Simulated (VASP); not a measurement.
# Al3H2 (P4/mbm) in VASP: single point with PBE

Aim: the single point of Al3H2 with PBE.

Everything below comes from runs of VASP 6.6.1. Logs are shortened: lines on timing, memory, paths and dates and some standing lists are left out, and cuts for length are marked.

## Step 1: The cell of the first run

Symmetry: P4/mbm, No. 127, tetragonal system. The conventional cell has a = 6.581 Å, b = 6.581 Å, c = 2.693 Å, α = 90.00°, β = 90.00°, γ = 90.00°. Within 2.9 Å of Al (site symmetry m2m) lie 6 H at 2.15 to 2.68 Å and 7 Al at 2.67 to 2.86 Å. Al (site symmetry 4/m) has 4 H at 2.68 Å and 10 Al at 2.69 to 2.86 Å within 3.5 Å. Within 2.7 Å of H (site symmetry m2m) lie 3 H at 2.00 to 2.69 Å and 8 Al at 2.15 to 2.68 Å.

The cell was generated, and may not be a known phase.

## Step 2: Single point, PBE

Contents of INCAR:

```
SYSTEM = Al3H2
PREC = Accurate
ENCUT = 500
EDIFF = 1E-6
ISMEAR = 0
SIGMA = 0.2
LREAL = .FALSE.
LASPH = .TRUE.
NELM = 120
ALGO = Normal
ISIF = 2
LWAVE = .FALSE.
LCHARG = .FALSE.
GGA = PE
NBANDS = 22
GGA_COMPAT = .FALSE.
```

Contents of KPOINTS:

```
Automatic mesh
0
G
  3 3 5
  0 0 0
```

Contents of POSCAR:

```
Al3H2
1.0
    6.5806439354      0.0000000000      0.0000000000
    0.0000000000      6.5806439354      0.0000000000
    0.0000000000      0.0000000000      2.6931430743
Al H
6 4
Direct
    0.6437131855      0.8562868145      0.5000000000
    0.8562868145      0.3562868145      0.5000000000
    0.3562868145      0.1437131855      0.5000000000
    0.1437131855      0.6437131855      0.5000000000
    0.5000000000      0.5000000000      0.0000000000
    0.0000000000      0.0000000000      0.0000000000
    0.6077019969      0.1077019969      0.0000000000
    0.8922980031      0.6077019969      0.0000000000
    0.1077019969      0.3922980031      0.0000000000
    0.3922980031      0.8922980031      0.0000000000
```

Potentials or basis: VASP PAW PBE potentials, release 64 (Al, H).

Started as:

```sh
$ cat potpaw_PBE.64/Al/POTCAR potpaw_PBE.64/H/POTCAR > POTCAR
$ mpirun -np 1 vasp_std > vasp.out
```

OUTCAR:

```text
SYSTEM = Al3H2
   PREC = Accurate
   ENCUT = 500
   EDIFF = 1E-6
   ISMEAR = 0
   LREAL = .FALSE.
   LASPH = .TRUE.
   NELM = 120
   ISIF = 2
   GGA = PE

 ion  position               nearest neighbor table
   1  0.644  0.856  0.500-   3 2.67   5 2.86   6 2.86   5 2.86   6 2.86
   2  0.856  0.356  0.500-   4 2.67   5 2.86   6 2.86   5 2.86   6 2.86
   3  0.356  0.144  0.500-   1 2.67   5 2.86   6 2.86   5 2.86   6 2.86
   4  0.144  0.644  0.500-   2 2.67   5 2.86   6 2.86   5 2.86   6 2.86
   5  0.500  0.500  0.000-   1 2.86   2 2.86   3 2.86   4 2.86   1 2.86   2 2.86   3 2.86   4 2.86

   6  0.000  0.000  0.000-   1 2.86   2 2.86   3 2.86   4 2.86   1 2.86   2 2.86   3 2.86   4 2.86

   7  0.608  0.108  0.000-
   8  0.892  0.608  0.000-
   9  0.108  0.392  0.000-
  10  0.392  0.892  0.000-

  LATTYP: Found a simple tetragonal cell.
 ALAT       =     6.5806439354
 C/A-ratio  =     0.4092522101

  Lattice vectors:

 A1 = (   6.5806439354,   0.0000000000,   0.0000000000)
 A2 = (   0.0000000000,   6.5806439354,   0.0000000000)
 A3 = (   0.0000000000,   0.0000000000,   2.6931430743)

Analysis of symmetry for initial positions (statically):
=====================================================================
 Subroutine PRICEL returns:
 Original cell was already a primitive cell.

 Routine SETGRP: Setting up the symmetry group for a
 simple tetragonal supercell.

 Subroutine GETGRP returns: Found 16 space group operations
 (whereof  8 operations were pure point group operations)
 out of a pool of 16 trial point group operations.

The static configuration has the point symmetry C_4h.
 The point group associated with its full space group is D_4h.

Analysis of symmetry for dynamics (positions and initial velocities):
=====================================================================
 Subroutine PRICEL returns:
 Original cell was already a primitive cell.

 Routine SETGRP: Setting up the symmetry group for a
 simple tetragonal supercell.

 Subroutine GETGRP returns: Found 16 space group operations
 (whereof  8 operations were pure point group operations)
 out of a pool of 16 trial point group operations.

The dynamic configuration has the point symmetry C_4h.
 The point group associated with its full space group is D_4h.

 Subroutine INISYM returns: Found 16 space group operations
 (whereof  8 operations are pure point group operations),
 and found     1 'primitive' translations

----------------------------------------------------------------------------------------

                                     Primitive cell

  volume of cell :     116.6262

  direct lattice vectors                    reciprocal lattice vectors
     6.580643935  0.000000000  0.000000000     0.151960813  0.000000000  0.000000000
     0.000000000  6.580643935  0.000000000     0.000000000  0.151960813  0.000000000
     0.000000000  0.000000000  2.693143074     0.000000000  0.000000000  0.371313359

  length of vectors
     6.580643935  6.580643935  2.693143074     0.151960813  0.151960813  0.371313359

  position of ions in fractional coordinates (direct lattice)
     0.643713185  0.856286815  0.500000000
     0.856286815  0.356286815  0.500000000
     0.356286815  0.143713185  0.500000000
     0.143713185  0.643713185  0.500000000
     0.500000000  0.500000000  0.000000000
     0.000000000  0.000000000  0.000000000
     0.607701997  0.107701997  0.000000000
     0.892298003  0.607701997  0.000000000
     0.107701997  0.392298003  0.000000000
     0.392298003  0.892298003  0.000000000

  ion indices of the primitive-cell ions
   primitive index   ion index
                 1           1
                 2           2
                 3           3
                 4           4
                 5           5
                 6           6
                 7           7
                 8           8
                 9           9
                10          10

----------------------------------------------------------------------------------------

 KPOINTS: Automatic mesh

Automatic generation of k-mesh.
 Grid dimensions read from file:
 generate k-points for:    3    3    5

 Generating k-lattice:

  Cartesian coordinates                     Fractional coordinates (reciprocal lattice)
     0.050653604  0.000000000  0.000000000     0.333333333  0.000000000  0.000000000
     0.000000000  0.050653604  0.000000000     0.000000000  0.333333333  0.000000000
     0.000000000  0.000000000  0.074262672     0.000000000  0.000000000  0.200000000

  Length of vectors
     0.050653604  0.050653604  0.074262672

  Shift w.r.t. Gamma in fractional coordinates (k-lattice)
     0.000000000  0.000000000  0.000000000

 Subroutine IBZKPT returns following result:
 ===========================================

 Found      9 irreducible k-points:

 Following reciprocal coordinates:
            Coordinates               Weight
  0.000000  0.000000  0.000000      1.000000
  0.333333  0.000000  0.000000      4.000000
  0.333333  0.333333  0.000000      4.000000
  0.000000  0.000000  0.200000      2.000000
  0.333333  0.000000  0.200000      8.000000
  0.333333  0.333333  0.200000      8.000000
  0.000000  0.000000  0.400000      2.000000
  0.333333  0.000000  0.400000      8.000000
  0.333333  0.333333  0.400000      8.000000
   k-points           NKPTS =      9   k-points in BZ     NKDIM =      9   number of bands    NBANDS=     22
   number of dos      NEDOS =    301   number of ions     NIONS =     10
   total plane-waves  NPLWV =  46080
   dimension x,y,z NGX =    48 NGY =   48 NGZ =   20
   dimension x,y,z NGXF=    96 NGYF=   96 NGZF=   40
   ions per type =               6   4
   NGX,Y,Z   is equivalent  to a cutoff of  12.13, 12.13, 12.35 a.u.
   NGXF,Y,Z  is equivalent  to a cutoff of  24.25, 24.25, 24.69 a.u.
 SYSTEM =  Al3H2
   PREC   = accura    normal or accurate (medium, high low for compatibility)
   ISTART =      0    job   : 0-new  1-cont  2-samecut
   ICHARG =      2    charge: 1-file 2-atom 10-const
   ISPIN  =      1    spin polarized calculation?
   LNONCOLLINEAR =      F non collinear calculations
   LSORBIT =      F    spin-orbit coupling
   LASPH  =      T    aspherical Exc in radial PAW
   ENCUT  =  500.0 eV  36.75 Ry    6.06 a.u.  12.00 12.00  4.91*2*pi/ulx,y,z
   NELM   =    120;   NELMIN=  2; NELMDL= -5     # of ELM steps
   EDIFF  = 0.1E-05   stopping-criterion for ELM
   LREAL  =      F    real-space projection
   EDIFFG = 0.1E-04   stopping-criterion for IOM
   NSW    =      0    number of steps for IOM
   IBRION =     -1    ionic relax: 0-MD 1-quasi-New 2-CG
   NFREE  =      0    steps in history (QN), initial steepest desc. (CG)
   ISIF   =      2    stress and relaxation
   ISYM   =      2    0-nonsym 1-usesym 2-fastsym
   POTIM  = 0.5000    time-step for ionic-motion
   TEBEG  =    0.0;   TEEND  =   0.0 temperature during run
   PSTRESS=    0.0 pullay stress
   NELECT =      22.0000    total number of electrons
   NUPDOWN=      -1.0000    fix difference up-down
   EMIN   =  10.00;   EMAX   =-10.00  energy-range for DOS
   EFERMI =   0.00;   METHOD = LEGACY
   ISMEAR =     0;   SIGMA  =   0.20  broadening in eV -4-tet -1-fermi 0-gaus
   EFERMI_NEDOS =   21; number of points for ismear=-14 and -15
   IALGO  =     38    algorithm
   IMIX   =      4    mixing-type and parameters
     AMIX     =   0.40;   BMIX     =  1.00
     AMIX_MAG =   1.60;   BMIX_MAG =  1.00
  volume/ion in A,a.u.               =      11.66        78.70
  Fermi-wavevector in a.u.,A,eV,Ry     =   0.938895  1.774254 11.993858  0.881524
  Thomas-Fermi vector in A             =   2.066153
   LORBIT       =      0    0 simple, 1 ext, 2 COOP (PROOUT), +10 PAW based schemes
   GGA     = PE    functional components
   LHFCALC =     F    Hartree Fock is set to
   AEXX    =    0.0000 exact exchange contribution
   IVDW    =     0    specifies the selected vdW correction
   LEPSILON=     F    determine dielectric tensor
   LRPA    =     F    only Hartree local field effects (RPA)
 non-spin polarized calculation
 Gauss-broadening in eV      SIGMA  =   0.20
  energy-cutoff  :      500.00
  volume of cell :      116.63
 maximum number of plane-waves:      2978
 NGX is ok and might be reduce to    48

 number of electron      21.9999999 magnetization

 Free energy of the ion-electron system (eV)
  ---------------------------------------------------
  ext. energy  EPLUGINS =         0.00000000
  ---------------------------------------------------
  free energy    TOTEN  =       -32.62386077 eV

  energy without entropy =      -32.60744282  energy(sigma->0) =      -32.61565180

 E-fermi :   6.7571     XC(G=0): -10.0546

 val. band max:        6.6118792960   @ k =   0.0000   0.0000   0.4000
 cond. band min:       6.9559820098   @ k =   0.3333   0.0000   0.4000
 fundamental gap:      0.3441027138
 Fermi energy:         6.7571490697

 k-point     1 :       0.0000    0.0000    0.0000
  band No.  band energies     occupation
      1      -4.7109      2.00000
      2      -2.6766      2.00000
      3      -0.7511      2.00000
      4      -0.7267      2.00000
      5      -0.7267      2.00000
      6       1.1290      2.00000
[... 14 lines left out ...]
     21      13.0329      0.00000
     22      15.0053      0.00000

 k-point     2 :       0.3333    0.0000    0.0000
  band No.  band energies     occupation
      1      -4.3651      2.00000
      2      -3.4135      2.00000
      3      -1.2037      2.00000
      4      -0.4419      2.00000
      5      -0.1551      2.00000
      6       0.6688      2.00000
[... 14 lines left out ...]
     21      15.2739      0.00000
     22      15.4364      0.00000
[... 148 lines left out ...]
     21      11.7644      0.00000
     22      11.7728      0.00000

 k-point     9 :       0.3333    0.3333    0.4000
  band No.  band energies     occupation
      1      -1.0889      2.00000
      2      -0.5655      2.00000
      3       0.9091      2.00000
      4       1.3868      2.00000
      5       3.4136      2.00000
      6       4.0360      2.00000
[... 14 lines left out ...]
     21      11.1915      0.00000
     22      12.1700      0.00000

------------------------ aborting loop because EDIFF is reached ----------------------------------------

  FORCE on cell =-STRESS in cart. coord.  units (eV):
  Direction    XX          YY          ZZ          XY          YZ          ZX
  --------------------------------------------------------------------------------------
  -------------------------------------------------------------------------------------
  Total       -0.2028599     -0.2028599      0.2457530      0.0000000      0.0000000      0.0000000
  in kB       -2.7868305     -2.7868305      3.3760835      0.0000000      0.0000000      0.0000000
  external PRESSURE =      -0.7325258 kB  Pullay stress =       0.0000000 kB

 VOLUME and BASIS-vectors are now :
 -----------------------------------------------------------------------------
  energy-cutoff  :      500.00
  volume of cell :      116.63
      direct lattice vectors                 reciprocal lattice vectors
     6.580643935  0.000000000  0.000000000     0.151960813  0.000000000  0.000000000
     0.000000000  6.580643935  0.000000000     0.000000000  0.151960813  0.000000000
     0.000000000  0.000000000  2.693143074     0.000000000  0.000000000  0.371313359

 POSITION                                       TOTAL-FORCE (eV/Angst)
 -----------------------------------------------------------------------------------
      4.23605      5.63492      1.34657        -0.008536      0.008536      0.000000
      5.63492      2.34460      1.34657         0.008536      0.008536     -0.000000
      2.34460      0.94573      1.34657         0.008536     -0.008536     -0.000000
      0.94573      4.23605      1.34657        -0.008536     -0.008536      0.000000
      3.29032      3.29032      0.00000         0.000000      0.000000     -0.000000
      0.00000      0.00000      0.00000         0.000000      0.000000     -0.000000
      3.99907      0.70875      0.00000         0.004051      0.004051     -0.000000
      5.87190      3.99907      0.00000        -0.004051      0.004051      0.000000
      0.70875      2.58157      0.00000         0.004051     -0.004051     -0.000000
      2.58157      5.87190      0.00000        -0.004051     -0.004051     -0.000000
 -----------------------------------------------------------------------------------
    total drift:                               -0.000000     -0.000000      0.000000

  FREE ENERGIE OF THE ION-ELECTRON SYSTEM (eV)
  ---------------------------------------------------
  free  energy   TOTEN  =       -32.6238607715 eV

  energy  without entropy=      -32.6074428211  energy(sigma->0) =      -32.61565180
```

Run time: 31 s. Hardware: 1 thread of Intel Xeon 8481C, shared host; peak memory 0.2 GiB.

Results:

* Free energy: -32.6239 eV
* Pressure: -0.1 GPa
* Largest force: 0.012 eV/Å
* Band gap on the k mesh: zero (bands 11 and 12 overlap by 2.03 eV)

Forces on the atoms (eV/Å):
```
Al  -0.009  0.009  0.000
Al   0.009  0.009  0.000
Al   0.009 -0.009  0.000
Al  -0.009 -0.009  0.000
Al   0.000  0.000  0.000
Al   0.000  0.000  0.000
H    0.004  0.004  0.000
H   -0.004  0.004  0.000
H    0.004 -0.004  0.000
H   -0.004 -0.004  0.000
```

Levels at points of the mesh, in eV from the Fermi level:
```csv
k point,band 8,band 9,band 10,band 11,band 12,band 13,band 14,band 15
"(0.00, 0.00, 0.00)",-4.76,-3.59,0.85,0.85,2.05,2.38,4.29,4.29
```

Caveat: the k points lie up to 0.47 Å⁻¹ apart, too coarse for converged energies and pressures of a metal.

The gap in the log of VASP goes by the Fermi energy; the results here count the filled bands.